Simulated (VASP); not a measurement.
Input of a VASP 6.6.1 run:

INCAR

```
SYSTEM = Sc
  PREC = Accurate
  ENCUT = 520
  EDIFF = 1E-6
  ISMEAR = 0
  SIGMA = 0.1
  LREAL = .False.
  LASPH = .True.
  NELM = 80
  ALGO = Normal
  ISIF = 2
  LWAVE = .False.
  LCHARG = .False.
  LDIPOL = .True.
  IDIPOL = 3
  DIPOL = 0.5 0.5 0.500
  GGA = PE
  NBANDS = 30
```

File KPOINTS:

```
regular mesh
0
Gamma
  9 9 1
  0 0 0
```

POSCAR

```
Sc
1.0
    3.3194739895      0.0000000000      0.0000000000
   -1.6597369948      2.8747488021      0.0000000000
    0.0000000000      0.0000000000     21.7439328625
Sc
4
Direct
    0.6666666667      0.3333333333      0.3219288822
    0.3333333333      0.6666666667      0.4406429607
    0.6666666667      0.3333333333      0.5605012452
    0.3333333333      0.6666666667      0.6753662550
```

Potentials or basis: VASP PAW PBE potentials, release 64 (Sc_sv).

Run with:

```sh
$ cat potpaw_PBE.64/Sc_sv/POTCAR > POTCAR
$ mpirun -np 1 vasp_std > vasp.out
```

**Question.** Predict the band gap on the k mesh.

**Answer.** Zero (bands 22 and 23 overlap by 0.23 eV).

**Question.** What does it give for the largest force?

**Answer.** 0.151 eV/Å.

Forces on the atoms (eV/Å):
```
Sc   0.000  0.000  0.151
Sc   0.000  0.000 -0.141
Sc   0.000  0.000 -0.024
Sc   0.000  0.000  0.014
```

Run time: the PBE single point behind this (4 atoms in its input) took 4 min of wall time on one MPI rank of Intel Xeon (Emerald Rapids). The host was shared with other jobs.
